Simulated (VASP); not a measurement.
Sc: single point with PBEsol

Sc:

```
Sc
1.0
     0.00000    2.20239    2.27050
     2.20239    0.00000    2.27050
     2.20239    2.20239    0.00000
Sc
1
Direct
  0.00000 0.00000 0.00000
```

This cell differs from its parent crystal: strain -0.030 along x and y, +0.000 along z.

- Program: VASP 6.6.1
- Task: single point
- Functional: PBEsol
- Potentials or basis: VASP PAW PBE potentials, release 64 (Sc_sv)
- Cutoff: 520 eV
- k mesh: 18 × 18 × 18
- Occupations: gaussian, width 0.15 eV
- Spin: no spin polarisation

| Property | Result |
| --- | --- |
| Pressure | 4.2 GPa |
| Band gap on the k mesh | zero (an odd number of electrons rules out a gap without spin polarisation) |

Stress tensor (GPa, compression positive):
```
4.50 0.00 0.00
0.00 4.50 0.00
0.00 0.00 3.49
```

Levels at points of the mesh, in eV from the Fermi level:
```tsv
k point	band 1	band 2	band 3	band 4	band 5	band 6	band 7	band 8	band 9	band 10
(0.00, 0.00, 0.00)	-48.93	-27.35	-27.35	-27.35	-5.40	1.58	1.81	1.81	3.19	3.46
(0.50, 0.00, 0.00)	-48.83	-27.94	-27.44	-27.42	-1.91	0.48	1.47	1.72	4.33	4.44
(0.50, 0.50, 0.00)	-48.81	-27.89	-27.54	-27.54	-1.80	-0.76	2.04	4.39	4.65	4.65
(0.50, 0.00, 0.50)	-48.80	-27.90	-27.59	-27.55	-1.77	-0.83	2.51	4.37	4.57	4.75
```

It took 33 s on 1 thread of Intel(R) Xeon(R) 6975P-C (Granite Rapids) (shared host), peak memory 0.23 GiB.

Caveat: the cell differs from its parent crystal (strain -0.030 along x and y, +0.000 along z); the cell stands under pressure; the PAW data sets were made with another functional, which shifts forces and pressure a little.
